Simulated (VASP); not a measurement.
A run of VASP 6.6.1:

The input POSCAR:

```
GaAs
1.0
    0.0000000000      2.7455220547      2.7455220547
    2.7455220547      0.0000000000      2.7455220547
    2.7455220547      2.7455220547      0.0000000000
Ga As
1 1
Direct
    0.0000000000      0.0000000000      0.0000000000
    0.2500000000      0.2500000000      0.2500000000
```

Contents of INCAR.step1:

```
PREC = Accurate
ENCUT = 550
ISMEAR = 0
SIGMA = 0.02
LREAL = False
LASPH = True
NELM = 120
NBANDS = 16
GGA = PE
ALGO = Normal
EDIFF = 1E-5
LWAVE = True
LCHARG = False
GGA_COMPAT = False
```

File INCAR.step2:

```
PREC = Accurate
ENCUT = 550
EDIFF = 1E-6
ISMEAR = 0
SIGMA = 0.02
LREAL = False
LASPH = True
NELM = 120
ALGO = Normal
ISIF = 2
LWAVE = False
LCHARG = False
METAGGA = R2SCAN
LMIXTAU = True
NBANDS = 16
ISTART = 1
GGA_COMPAT = False
```

Contents of KPOINTS:

```
Automatic mesh
0
Gamma
  8 8 8
```

Potentials or basis: VASP PAW PBE potentials, release 64 (Ga_d, As).

The run is started by

```sh
$ cat potpaw_PBE.64/Ga_d/POTCAR potpaw_PBE.64/As/POTCAR > POTCAR
$ cp INCAR.step1 INCAR
$ mpirun -np 1 vasp_std > vasp.out
$ cp INCAR.step2 INCAR
$ mpirun -np 1 vasp_std > vasp.out
```

Hardware: 1 thread of Intel Xeon 8481C, with other jobs on the host.

**Question.** Estimate the wall time of this run.

**Answer.** Wall time 96 s on 1 thread of Intel Xeon 8481C, with other jobs on the host, peak memory 0.18 GiB. Counts: k points 29.
